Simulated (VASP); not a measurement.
The system is FeO.

```
CELL_PARAMETERS angstrom
-1.59135 1.59135 2.06941
1.59135 -1.59135 2.06941
1.59135 1.59135 -2.06941
ATOMIC_POSITIONS crystal
Fe 0.00000 0.00000 0.00000
O 0.50000 0.50000 0.00000
```

Base run:

```yaml
Program: VASP 6.6.1
Functional: LDA
Potentials_or_basis: VASP PAW LDA potentials, release 64 (Fe, O)
Cutoff: 520 eV
k_mesh: 12 × 12 × 12
Occupations: fermi-dirac, width 0.05 eV
Spin: collinear spin, ferromagnetic start
Starting_moments: "[3.0, 0.0] μB"
```

Its results: band gap on the k mesh zero (filled and empty bands overlap); pressure -20.0 GPa; net moment 3.97 μB per cell; site moments Fe +3.55; O +0.31 μB.

Problem. The run is repeated on the same cell with these changes: functional from LDA to PBEsol; potentials or basis from VASP PAW LDA potentials, release 64 (Fe, O) to VASP PAW PBE potentials, release 64 (Fe, O). What comes out?

Solution. Band gap on the k mesh zero (filled and empty bands overlap); pressure -13.3 GPa; net moment 4.00 μB per cell; site moments Fe +3.61; O +0.30 μB.

Caveats: a cell with one magnetic atom can't hold antiferromagnetic order, which such compounds often take; semilocal functionals often make such compounds metallic where correlation or magnetic order opens a gap, which also shifts bond lengths; the cell stands under tension (at least some runs); the stress differs along the axes, from -15 to -10 GPa (at least some runs); the PAW data sets were made with another functional, which shifts forces and pressure a little (at least some runs).

Wall times with 2 atoms in the input: PBEsol single point, 1.7 min; LDA single point, 1.9 min. They ran on one MPI rank of Intel Xeon Platinum 8259CL (Skylake/Cascade Lake). Launch command: `mpirun -np 1 vasp_std > vasp.out`. This isn't a like-for-like benchmark. The hosts were shared with other jobs, which can slow a run.
